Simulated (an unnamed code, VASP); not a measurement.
HCN: VASP beside the unnamed code

The input INCAR:

```
PREC = Accurate ; ENCUT = 1330
EDIFF = 1E-6 ; ISMEAR = -1
SIGMA = 0.05 ; LREAL = False
LASPH = True ; NELM = 120
ALGO = Normal ; ISIF = 2
LWAVE = False ; LCHARG = False
GGA = PE ; NBANDS = 12
GGA_COMPAT = False
```

Contents of KPOINTS:

```
regular mesh
0
Gamma
  8 8 8
```

POSCAR

```
HCN
1.0
   -2.3160580000      2.3160580000      2.1599010000
    2.3160580000     -2.3160580000      2.1599010000
    2.3160580000      2.3160580000     -2.1599010000
N C H
1 1 1
Direct
    0.2719290000      0.2719290000      0.0000000000
    0.0036740000      0.0036740000      0.0000000000
    0.7520970000      0.7520970000      0.0000000000
```

Contents of input.yaml:

```yaml
crystal:
  lattice:
    - [-2.316058, 2.316058, 2.159901]
    - [2.316058, -2.316058, 2.159901]
    - [2.316058, 2.316058, -2.159901]
  atoms:
    - { symbol: "N", position: [0.271929, 0.271929, 0.0] }
    - { symbol: C, position: [0.003674, 0.003674, 0.0] }
    - { symbol: H, position: [0.752097, 0.752097, 0.0] }
hamiltonian:
  xc: pbe
  pseudopotentials: { kind: paw, source: dft }
kpoints:
  mp_grid: { grid: [8, 8, 8] }
  band_path:
    path:
      - [[0.0, 0.0, 0.0], [0.0, 0.0, 0.5], [-0.5, 0.5, 0.5], [0.0, 0.0, 0.0], [0.4674246791, 0.4674246791, -0.4674246791], [0.25, 0.25, 0.25], [0.0, 0.5, 0.0], [-0.4674246791, 0.5325753209, 0.4674246791], [-0.5, 0.5, 0.5]]
      - [[0.0, 0.0, 0.5], [0.25, 0.25, 0.25]]
    npoints: 14
scf:
  occupations: { method: fermi_dirac, width: 0.05 }
  n_extra_bands: 7
output:
  forces: true
  stress: true
  eigenvalues: true
  fatbands: false
```

Alike in both runs: functional PBE; k mesh 8 × 8 × 8; occupations fermi-dirac, width 0.05 eV; no spin polarisation.

```csv
,VASP,unnamed code
version,VASP 6.6.1,unnamed code
potentials or method,"VASP PAW PBE potentials, release 64 (N_h, C_h, H_h)",unnamed-code PAW earlier set
plane-wave cutoff (eV),1330,870
valence electrons in the cell,10,10
task,single point,band structure
```

```tsv
	VASP	unnamed code	unnamed code less VASP
gap on the k mesh at the Fermi level (eV)	6.77	6.77	-0.001
least direct gap on the mesh (eV)	7.06	7.06	+0.001
pressure (GPa)	0.0	0.0	+0.05
traceless stress, the component that is largest in VASP (GPa)	-0.68	-0.77	-0.084
rms of the force components (eV/Å)	0.155	0.166	+0.0113
```

Atom by atom the forces differ by 0.013 eV/Å (rms over components).

Run times:

- unnamed code: 9.6 s of wall time on 2 threads of an Arm Neoverse V2, started by `dft run input.yaml --threads 2 --pin off --max-ram 5632MiB --backend cpu --events-out ev --progress --plain --runs-dir out`.

Each run was timed once on a shared host, so it is rough. A run may also have computed things that aren't shown. The unnamed code was a development build.
